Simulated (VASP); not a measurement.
Write the native input for VASP 6.6.1 that does the following.

```yaml
Task: single point
Functional: PBE
Potentials_or_basis: VASP PAW PBE potentials, release 64 (Ga_d, As)
Cutoff: 500 eV
k_mesh: 8 × 6 × 10
Occupations: gaussian, width 0.01 eV
Spin: no spin polarisation
Dipole_correction: no
Further_INCAR_settings: ALGO = Normal; EDIFF = 1e-06; NBANDS = 26
```

The structure of GaAs lies in POSCAR:

```
GaAs
1.0
    4.2143259635      0.0000000000      0.0000000000
    0.0000000000      5.9599570072      0.0000000000
    0.0000000000      0.0000000000      4.0021757983
Ga As
2 2
Direct
    0.0000000000      0.0026370218     -0.0000059500
    0.5000000000      0.5026370218      0.4999940500
    0.5000000000      0.2473629782     -0.0000059500
    0.0000000000      0.7473629782      0.4999940500
```

The input as run:

INCAR

```
PREC = Accurate ; ENCUT = 500
EDIFF = 1E-6 ; ISMEAR = 0
SIGMA = 0.01 ; LREAL = F
LASPH = T ; NELM = 120
ALGO = Normal ; ISIF = 2
LWAVE = F ; LCHARG = F
GGA = PE ; NBANDS = 26
GGA_COMPAT = F
```

KPOINTS

```
Automatic mesh
0
Gamma
  8 6 10
```

Potentials or basis: VASP PAW PBE potentials, release 64 (Ga_d, As).

The run is started by

```bash
$ cat potpaw_PBE.64/Ga_d/POTCAR potpaw_PBE.64/As/POTCAR > POTCAR
$ mpirun -np 1 vasp_std > vasp.out
```

It gave:

```json
{
  "Pressure": "-2.9 GPa",
  "Largest force": "0.003 eV/Å",
  "Band gap on the k mesh": "0.05 eV"
}
```

Caveat: semilocal functionals underestimate gaps, and a narrow one can read as zero.

Run time: 3 min on 1 thread of Intel Xeon 8259CL, on a shared host, peak memory 0.38 GiB.
